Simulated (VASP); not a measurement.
# PtS2 (P-3m1) in VASP: single point with PBE+D3(BJ)

Aim: the single point of PtS2 with PBE+D3(BJ).

All numbers are computed with VASP 6.6.1; they aren't measurements. Logs are shortened: lines on timing, memory, paths and dates and some standing lists are left out, and cuts for length are marked.

## (1) The cell of the first run

It takes space group P-3m1 (No. 164, trigonal). The conventional cell has a = 3.549 Å, b = 3.549 Å, c = 5.597 Å, α = 90.00°, β = 90.00°, γ = 120.00°. Pt (site symmetry -3m) has 6 S at 2.39 Å within 3.2 Å. S (site symmetry 3m) has 3 Pt at 2.39 Å and 3 S at 3.21 Å within 3.3 Å.

## (2) Single point, PBE+D3(BJ)

INCAR

```
SYSTEM = PtS2
PREC = Accurate ; ENCUT = 500
EDIFF = 1E-6 ; ISMEAR = 0
SIGMA = 0.1 ; LREAL = .False.
LASPH = .True. ; NELM = 120
ALGO = Normal ; ISIF = 2
LWAVE = .False. ; LCHARG = .False.
GGA = PE ; IVDW = 12
NBANDS = 18 ; GGA_COMPAT = .False.
```

KPOINTS

```
Automatic mesh
0
Gamma
  6 6 4
  0 0 0
```

POSCAR

```
PtS2
1.0
    3.5487422900      0.0000000000      0.0000000000
   -1.7743711500      3.0733008400      0.0000000000
    0.0000000000      0.0000000000      5.5970664000
Pt S
1 2
Direct
    0.0000000000      0.0000000000      0.0000000000
    0.6666666900      0.3333333400      0.7796640400
    0.3333333400      0.6666666900      0.2203359500
```

Potentials or basis: VASP PAW PBE potentials, release 64 (Pt, S).

The run is started by

```bash
cat potpaw_PBE.64/Pt/POTCAR potpaw_PBE.64/S/POTCAR > POTCAR
mpirun -np 1 vasp_std > vasp.out
```

OUTCAR:

```text
SYSTEM = PtS2
   PREC = Accurate
   ENCUT = 500
   EDIFF = 1E-6
   ISMEAR = 0
   LREAL = .False.
   LASPH = .True.
   NELM = 120
   ISIF = 2
   GGA = PE
   IVDW = 12
 IVDW          = 12

 ion  position               nearest neighbor table
   1  0.000  0.000  0.000-   2 2.39   3 2.39   3 2.39   2 2.39   3 2.39   2 2.39
   2  0.667  0.333  0.780-   1 2.39   1 2.39   1 2.39
   3  0.333  0.667  0.220-   1 2.39   1 2.39   1 2.39

  LATTYP: Found a hexagonal cell.
 ALAT       =     3.5487422900
 C/A-ratio  =     1.5771971991

  Lattice vectors:

 A1 = (   3.5487422900,   0.0000000000,   0.0000000000)
 A2 = (  -1.7743711500,   3.0733008400,   0.0000000000)
 A3 = (   0.0000000000,   0.0000000000,   5.5970664000)

Analysis of symmetry for initial positions (statically):
=====================================================================
 Subroutine PRICEL returns:
 Original cell was already a primitive cell.

 Routine SETGRP: Setting up the symmetry group for a
 hexagonal supercell.

 Subroutine GETGRP returns: Found 12 space group operations
 (whereof 12 operations were pure point group operations)
 out of a pool of 24 trial point group operations.

The static configuration has the point symmetry D_3d.

Analysis of symmetry for dynamics (positions and initial velocities):
=====================================================================
 Subroutine PRICEL returns:
 Original cell was already a primitive cell.

 Routine SETGRP: Setting up the symmetry group for a
 hexagonal supercell.

 Subroutine GETGRP returns: Found 12 space group operations
 (whereof 12 operations were pure point group operations)
 out of a pool of 24 trial point group operations.

The dynamic configuration has the point symmetry D_3d.

 Subroutine INISYM returns: Found 12 space group operations
 (whereof 12 operations are pure point group operations),
 and found     1 'primitive' translations

----------------------------------------------------------------------------------------

                                     Primitive cell

  volume of cell :      61.0436

  direct lattice vectors                    reciprocal lattice vectors
     3.548742290  0.000000000  0.000000000     0.281789975  0.162691525  0.000000000
    -1.774371150  3.073300840  0.000000000     0.000000000  0.325383050  0.000000000
     0.000000000  0.000000000  5.597066400     0.000000000  0.000000000  0.178665024

  length of vectors
     3.548742290  3.548742176  5.597066400     0.325383039  0.325383050  0.178665024

  position of ions in fractional coordinates (direct lattice)
     0.000000000  0.000000000  0.000000000
     0.666666690  0.333333340  0.779664040
     0.333333340  0.666666690  0.220335950

  ion indices of the primitive-cell ions
   primitive index   ion index
                 1           1
                 2           2
                 3           3

----------------------------------------------------------------------------------------

 KPOINTS: Automatic mesh

Automatic generation of k-mesh.
 Grid dimensions read from file:
 generate k-points for:    6    6    4

 Generating k-lattice:

  Cartesian coordinates                     Fractional coordinates (reciprocal lattice)
     0.046964996  0.027115254  0.000000000     0.166666667 -0.000000000  0.000000000
     0.000000000  0.054230508  0.000000000     0.000000000  0.166666667  0.000000000
     0.000000000  0.000000000  0.044666256     0.000000000  0.000000000  0.250000000

  Length of vectors
     0.054230507  0.054230508  0.044666256

  Shift w.r.t. Gamma in fractional coordinates (k-lattice)
     0.000000000  0.000000000  0.000000000

 Subroutine IBZKPT returns following result:
 ===========================================

 Found     24 irreducible k-points:

 Following reciprocal coordinates:
            Coordinates               Weight
  0.000000  0.000000  0.000000      1.000000
  0.166667  0.000000  0.000000      6.000000
  0.333333  0.000000  0.000000      6.000000
  0.500000  0.000000  0.000000      3.000000
  0.166667  0.166667  0.000000      6.000000
  0.333333  0.166667  0.000000     12.000000
[... 16 lines left out ...]
  0.333333  0.166667  0.500000     12.000000
  0.333333  0.333333  0.500000      2.000000
   k-points           NKPTS =     24   k-points in BZ     NKDIM =     24   number of bands    NBANDS=     18
   number of dos      NEDOS =    301   number of ions     NIONS =      3
   total plane-waves  NPLWV =  32928
   dimension x,y,z NGX =    28 NGY =   28 NGZ =   42
   dimension x,y,z NGXF=    56 NGYF=   56 NGZF=   84
   ions per type =               1   2
   NGX,Y,Z   is equivalent  to a cutoff of  13.12, 13.12, 12.47 a.u.
   NGXF,Y,Z  is equivalent  to a cutoff of  26.23, 26.23, 24.95 a.u.
 SYSTEM =  PtS2
   PREC   = accura    normal or accurate (medium, high low for compatibility)
   ISTART =      0    job   : 0-new  1-cont  2-samecut
   ICHARG =      2    charge: 1-file 2-atom 10-const
   ISPIN  =      1    spin polarized calculation?
   LNONCOLLINEAR =      F non collinear calculations
   LSORBIT =      F    spin-orbit coupling
   LASPH  =      T    aspherical Exc in radial PAW
   ENCUT  =  500.0 eV  36.75 Ry    6.06 a.u.   6.47  6.47 10.20*2*pi/ulx,y,z
   NELM   =    120;   NELMIN=  2; NELMDL= -5     # of ELM steps
   EDIFF  = 0.1E-05   stopping-criterion for ELM
   LREAL  =      F    real-space projection
[... 7 lines left out ...]
   TEBEG  =    0.0;   TEEND  =   0.0 temperature during run
   PSTRESS=    0.0 pullay stress
   NELECT =      22.0000    total number of electrons
   NUPDOWN=      -1.0000    fix difference up-down
   EMIN   =  10.00;   EMAX   =-10.00  energy-range for DOS
   EFERMI =   0.00;   METHOD = LEGACY
   ISMEAR =     0;   SIGMA  =   0.10  broadening in eV -4-tet -1-fermi 0-gaus
   EFERMI_NEDOS =   21; number of points for ismear=-14 and -15
   IALGO  =     38    algorithm
   IMIX   =      4    mixing-type and parameters
     AMIX     =   0.40;   BMIX     =  1.00
     AMIX_MAG =   1.60;   BMIX_MAG =  1.00
  volume/ion in A,a.u.               =      20.35       137.31
  Fermi-wavevector in a.u.,A,eV,Ry     =   1.165026  2.201580 18.467001  1.357286
  Thomas-Fermi vector in A             =   2.301557
   LORBIT       =      0    0 simple, 1 ext, 2 COOP (PROOUT), +10 PAW based schemes
   GGA     = PE    functional components
   LHFCALC =     F    Hartree Fock is set to
   AEXX    =    0.0000 exact exchange contribution
   IVDW    =    12    specifies the selected vdW correction
   LEPSILON=     F    determine dielectric tensor
   LRPA    =     F    only Hartree local field effects (RPA)
 non-spin polarized calculation
 Gauss-broadening in eV      SIGMA  =   0.10
  energy-cutoff  :      500.00
  volume of cell :       61.04
 maximum number of plane-waves:      1568
 NGX is ok and might be reduce to    28

 number of electron      22.0000000 magnetization

 Free energy of the ion-electron system (eV)
  ---------------------------------------------------
  ext. energy  EPLUGINS =         0.00000000
  ---------------------------------------------------
  free energy    TOTEN  =       -15.44079071 eV

  energy without entropy =      -15.44079071  energy(sigma->0) =      -15.44079071

 E-fermi :   5.5904     XC(G=0):  -9.9475

 val. band max:        5.0831128412   @ k =   0.0000   0.1667   0.2500
 cond. band min:       6.4172283130   @ k =   0.0000   0.3333   0.2500
 fundamental gap:      1.3341154717
 Fermi energy:         5.5903737387

 k-point     1 :       0.0000    0.0000    0.0000
  band No.  band energies     occupation
      1      -9.5095      2.00000
      2      -7.0458      2.00000
      3      -1.0287      2.00000
      4      -0.9515      2.00000
      5      -0.9515      2.00000
      6       1.7431      2.00000
[... 10 lines left out ...]
     17      13.5600      0.00000
     18      16.1681      0.00000

 k-point     2 :       0.1667    0.0000    0.0000
  band No.  band energies     occupation
      1      -9.1700      2.00000
      2      -7.1511      2.00000
      3      -0.8455      2.00000
      4      -0.7481      2.00000
      5      -0.6565      2.00000
      6       1.1702      2.00000
[... 10 lines left out ...]
     17      14.5399      0.00000
     18      15.2765      0.00000

 k-point     3 :       0.3333    0.0000    0.0000
  band No.  band energies     occupation
      1      -8.3423      2.00000
      2      -7.3613      2.00000
      3      -0.9527      2.00000
      4      -0.4227      2.00000
      5       0.0423      2.00000
      6       0.3951      2.00000
[... 10 lines left out ...]
     17      14.5642      0.00000
     18      15.0919      0.00000

 k-point     4 :       0.5000    0.0000    0.0000
  band No.  band energies     occupation
      1      -7.7883      2.00000
      2      -7.4796      2.00000
      3      -1.7204      2.00000
      4      -0.3545      2.00000
      5       0.4740      2.00000
      6       1.0382      2.00000
[... 375 lines left out ...]
      4      -0.6248      2.00000
      5       0.1339      2.00000
      6       0.8710      2.00000
[... 10 lines left out ...]
     17      14.4413      0.00000
     18      14.5655      0.00000

 k-point    23 :       0.3333    0.1667    0.5000
  band No.  band energies     occupation
      1      -7.7737      2.00000
      2      -7.4912      2.00000
      3      -1.3211      2.00000
      4      -0.5514      2.00000
      5       0.2272      2.00000
      6       0.9988      2.00000
[... 10 lines left out ...]
     17      14.2520      0.00000
     18      15.5632      0.00000

 k-point    24 :       0.3333    0.3333    0.5000
  band No.  band energies     occupation
      1      -7.5086      2.00000
      2      -7.5086      2.00000
      3      -0.6819      2.00000
      4      -0.6072      2.00000
      5      -0.6072      2.00000
      6       1.1890      2.00000
[... 10 lines left out ...]
     17      13.4307      0.00000
     18      15.8976      0.00000

------------------------ aborting loop because EDIFF is reached ----------------------------------------

 Edisp (eV)   -1.13106

 E8    (eV) :    -0.4517

  FORCE on cell =-STRESS in cart. coord.  units (eV):
  Direction    XX          YY          ZZ          XY          YZ          ZX
  --------------------------------------------------------------------------------------
  -------------------------------------------------------------------------------------
  Total      -0.29430    -0.29430    -0.75026     0.00000     0.00000     0.00000
  in kB      -7.72423    -7.72422   -19.69163     0.00000     0.00000     0.00000
  external pressure =      -11.71 kB  Pullay stress =        0.00 kB

 VOLUME and BASIS-vectors are now :
 -----------------------------------------------------------------------------
  energy-cutoff  :      500.00
  volume of cell :       61.04
      direct lattice vectors                 reciprocal lattice vectors
     3.548742290  0.000000000  0.000000000     0.281789975  0.162691525  0.000000000
    -1.774371150  3.073300840  0.000000000     0.000000000  0.325383050  0.000000000
     0.000000000  0.000000000  5.597066400     0.000000000  0.000000000  0.178665024

 POSITION                                       TOTAL-FORCE (eV/Angst)
 -----------------------------------------------------------------------------------
      0.00000      0.00000      0.00000        -0.000000     -0.000000      0.000000
      1.77437      1.02443      4.36383         0.000000     -0.000000     -0.054332
     -0.00000      2.04887      1.23323        -0.000000      0.000000      0.054332
 -----------------------------------------------------------------------------------
    total drift:                               -0.000026     -0.000045      0.000031

  FREE ENERGIE OF THE ION-ELECTRON SYSTEM (eV)
  ---------------------------------------------------
  free  energy   TOTEN  =       -16.5718556416 eV

  energy  without entropy=      -16.5718556416  energy(sigma->0) =      -16.57185564
```

Wall time 14 s (1 thread of Intel Xeon (Emerald Rapids), shared host); peak memory 0.19 GiB.

What came out:

| Item | Value |
| --- | --- |
| Free energy | -16.5719 eV |
| Pressure | -1.2 GPa |
| Largest force | 0.054 eV/Å |
| Band gap on the k mesh | 1.33 eV (least direct gap 1.64 eV) |
| Dispersion energy per atom | -0.377 eV |

Forces in eV/Å, atoms in the order of the input:
```
Pt   0.000  0.000  0.000
S    0.000  0.000 -0.054
S    0.000  0.000  0.054
```

Levels at points of the mesh, in eV from the valence-band top:
```
           k point  band 7  band 8  band 9  band 10  band 11  band 12  band 13  band 14  band 15  band 16
(0.00, 0.00, 0.00)   -3.34   -1.55   -0.68    -0.68    -0.19     2.67     2.67     5.46     5.51     8.48
(0.50, 0.00, 0.00)   -2.63   -2.55   -2.54    -2.40    -2.07     2.12     2.74     5.50     6.61     8.62
(0.00, 0.00, 0.50)   -3.35   -1.93   -0.92    -0.77    -0.77     2.88     2.88     5.75     7.13     8.32
(0.50, 0.00, 0.50)   -2.66   -2.63   -2.38    -2.23    -1.41     2.36     2.54     5.14     5.96     7.84
```

Caveat: spin-orbit coupling is left out, which moves the levels of the heavy elements. A k mesh can miss the band edges.
